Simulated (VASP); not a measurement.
**AlGa3N4: single point with r2SCAN**

Crystal: AlGa3N4.

```
Al Ga N
1.0
     5.13892    0.00000    0.00002
     0.00000    3.16341    0.00000
    -0.00369    0.00000    5.47699
Al Ga N
1 3 4
Cartesian
  0.0005 1.5860 3.6548
  2.5640 1.5762 1.8351
  2.5625 0.0450 4.5539
  5.1376 -0.0418 0.9102
  0.6124 1.5487 1.8655
  0.5999 0.0044 4.5236
  3.1867 -0.0043 0.9103
  3.2440 1.6175 3.6546
```

This cell differs from its parent crystal: atoms displaced along a vibrational mode.

```json
{
 "Program": "VASP 6.6.1",
 "Task": "single point",
 "Functional": "r2SCAN",
 "Potentials or basis": "VASP PAW PBE potentials, release 64 (Al, Ga_d, N)",
 "Cutoff": "520 eV",
 "k mesh": "6 × 8 × 4",
 "Occupations": "gaussian, width 0.05 eV",
 "Spin": "no spin polarisation"
}
```

```
Pressure               : 0.7 GPa
Largest force          : 0.240 eV/Å
Band gap on the k mesh : 2.88 eV
```

Forces on the atoms (eV/Å):
```
Al  -0.005 -0.008 -0.006
Ga  -0.003  0.031  0.009
Ga  -0.016 -0.239  0.009
Ga  -0.008  0.219 -0.015
N   -0.020  0.033  0.082
N   -0.042 -0.004 -0.067
N    0.005  0.004 -0.008
N    0.089 -0.035 -0.004
```

Stress tensor (GPa, compression positive):
```
 0.72  0.03  0.00
 0.03  0.71 -0.15
 0.00 -0.15  0.80
```

Levels at points of the mesh, in eV from the valence-band top:
| k point | band 28 | band 29 | band 30 | band 31 | band 32 | band 33 | band 34 | band 35 |
| --- | --- | --- | --- | --- | --- | --- | --- | --- |
| (0.00, 0.00, 0.00) | -0.87 | -0.09 | -0.04 | 0.00 | 2.88 | 5.26 | 5.86 | 6.35 |
| (0.50, 0.00, 0.00) | -0.77 | -0.71 | -0.37 | -0.35 | 5.00 | 5.08 | 5.17 | 5.67 |
| (0.00, 0.50, 0.00) | -2.12 | -2.11 | -1.88 | -1.81 | 6.18 | 6.24 | 7.55 | 7.75 |
| (0.50, 0.50, 0.00) | -1.77 | -1.50 | -1.45 | -1.42 | 6.34 | 6.53 | 6.62 | 6.96 |
| (0.00, 0.00, 0.50) | -0.81 | -0.65 | -0.58 | -0.34 | 5.13 | 5.33 | 6.79 | 7.18 |
| (0.50, 0.00, 0.50) | -1.65 | -1.19 | -1.16 | -1.12 | 5.92 | 6.00 | 6.11 | 6.50 |
| (0.00, 0.50, 0.50) | -2.21 | -2.15 | -1.03 | -0.89 | 5.50 | 5.83 | 6.19 | 6.35 |
| (0.50, 0.50, 0.50) | -1.82 | -1.75 | -1.70 | -1.65 | 4.92 | 5.06 | 5.08 | 5.51 |

Wall time 8.3 min on 1 thread of Intel(R) Xeon(R) 6975P-C (Granite Rapids), with other jobs on the host, peak memory 0.4 GiB.

Caveat: the cell differs from its parent crystal (atoms displaced along a vibrational mode); the PAW data sets were made with another functional, which shifts forces and pressure a little.
